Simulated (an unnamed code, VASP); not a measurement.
Zn: VASP beside the unnamed code

The input INCAR:

```
SYSTEM = Zn
  PREC = Accurate
  ENCUT = 520
  EDIFF = 1E-7
  ISMEAR = -1
  SIGMA = 0.03
  LREAL = .False.
  LASPH = .True.
  NELM = 100
  ALGO = Normal
  ISIF = 2
  LWAVE = .False.
  LCHARG = .False.
  GGA = PE
  NBANDS = 19
```

File KPOINTS:

```
Automatic mesh
0
Gamma
  18 18 8
  0 0 0
```

Contents of POSCAR:

```
Zn
1.0
    2.6998652069      0.0000000000      0.0000000000
   -1.3499326034      2.3381518559      0.0000000000
    0.0000000000      0.0000000000      5.0117956229
Zn
2
Direct
    0.3333333333      0.6666666667      0.2500000000
    0.6666666667      0.3333333333      0.7500000000
```

Input for the unnamed code:

```yaml
crystal:
  lattice:
    - [2.6998652069, 0.0, 0.0]
    - [-1.3499326034, 2.3381518559, 0.0]
    - [0.0, 0.0, 5.0117956229]
  atoms:
    - { symbol: Zn, position: [0.3333333333, 0.6666666667, 0.25] }
    - { symbol: Zn, position: [0.6666666667, 0.3333333333, 0.75] }
kpoints:
  mp_grid: { grid: [18, 18, 8] }
  band_path:
    path:
      - [0.0, 0.0, 0.0]
      - [0.5, 0.0, 0.0]
      - [0.3333333333, 0.3333333333, 0.0]
      - [0.0, 0.0, 0.0]
      - [0.0, 0.0, 0.5]
      - [0.5, 0.0, 0.5]
      - [0.3333333333, 0.3333333333, 0.5]
      - [0.0, 0.0, 0.5]
      - [0.5, 0.0, 0.5]
    npoints: 5
scf:
  occupations: { method: fermi_dirac, width: 0.03 }
hamiltonian:
  xc: pbe
  pseudopotentials: { kind: all_electron, lapw: { basis_error: 0.00025 } }
output:
  forces: true
  stress: true
  eigenvalues: true
```

Change from the starting cell: volume scaled by 1.04.

Alike in both runs: task single point; functional PBE; k mesh 18 × 18 × 8; occupations fermi-dirac, width 0.03 eV; no spin polarisation.

```csv
,VASP,unnamed code
version,VASP 6.6.1,unnamed code
potentials or method,"VASP PAW PBE potentials, release 64 (Zn), cutoff 520 eV","all-electron LAPW, scalar-relativistic"
```

```tsv
	VASP	unnamed code	unnamed code less VASP
pressure (GPa)	-2.6	-2.8	-0.28
traceless stress, the component that is largest in VASP (GPa)	1.17	1.27	+0.104
```

The unnamed code ran all-electron here, and VASP with PAW potentials.

Run times:

- unnamed code: 52 s of wall time on 1 thread of an Arm Neoverse V1, started by `dft run input.yaml --threads 1 --pin off --max-ram 3072MiB --backend cpu --events-out ev --progress --plain --runs-dir out`.

Each time is that of a single run on a shared host, so it is rough. A time includes anything else that the run computed. The unnamed code was a development build.
